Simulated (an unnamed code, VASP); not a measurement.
## C: VASP beside the unnamed code

INCAR

```
ALGO = Normal ; EDIFF = 1E-6
ENCUT = 520 ; GGA = PE
ISIF = 2 ; ISMEAR = 0
LASPH = T ; LCHARG = F
LREAL = F ; LWAVE = F
NBANDS = 16 ; NELM = 80
PREC = Accurate ; SIGMA = 0.1
```

KPOINTS

```
k-points
0
Gamma
  18 18 6
```

File POSCAR:

```
C
1.0
    2.5663287640     -0.0940081547      0.0311713850
   -1.3645778322      2.1754973400      0.0311746338
    0.0856898000      0.1484294000      7.5166658000
C
4
Direct
    0.0067418233     -0.0109729034     -0.0018315530
   -0.0109729034      0.0067418233      0.4981684470
    0.3355458624      0.6686852178      0.0068315530
    0.6686852178      0.3355458624      0.5068315530
```

Input for the unnamed code:

```yaml
crystal:
  lattice:
    - [2.566328764, -0.0940081547, 0.031171385]
    - [-1.3645778322, 2.17549734, 0.0311746338]
    - [0.0856898, 0.1484294, 7.5166658]
  atoms:
    - { symbol: C, position: [0.0067418233, -0.0109729034, -0.001831553] }
    - { symbol: C, position: [-0.0109729034, 0.0067418233, 0.498168447] }
    - { symbol: C, position: [0.3355458624, 0.6686852178, 0.006831553] }
    - { symbol: C, position: [0.6686852178, 0.3355458624, 0.506831553] }
basis:
  ecutwfc: 420
kpoints:
  mp_grid: { grid: [18, 18, 6] }
hamiltonian:
  xc: pbe
scf:
  occupations: { method: gaussian, width: 0.1 }
output:
  forces: true
  stress: true
  eigenvalues: true
  populations: true
```

Alike in both runs: task single point; functional PBE; k mesh 18 × 18 × 6; occupations gaussian, width 0.1 eV; no spin polarisation.

|  | VASP | unnamed code |
| --- | --- | --- |
| version | VASP 6.6.1 | unnamed code |
| potentials or method | VASP PAW PBE potentials, release 64 (C) | scalar-relativistic, plane waves, PAW |
| plane-wave cutoff (eV) | 520 | 420 |
| valence electrons in the cell | 16 | 16 |

```csv
,VASP,unnamed code,unnamed code less VASP
gap on the k mesh at the Fermi level (eV),0.32,0.32,-0.002
least direct gap on the mesh (eV),0.34,0.34,-0.002
pressure (GPa),-11.4,-11.8,-0.36
"traceless stress, the component that is largest in VASP (GPa)",26.61,26.58,-0.031
rms of the force components (eV/Å),1.051,1.058,+0.0074
```

Atom by atom the forces differ by 0.009 eV/Å (rms over components). The unnamed code's warnings: structure snapped to symmetry.
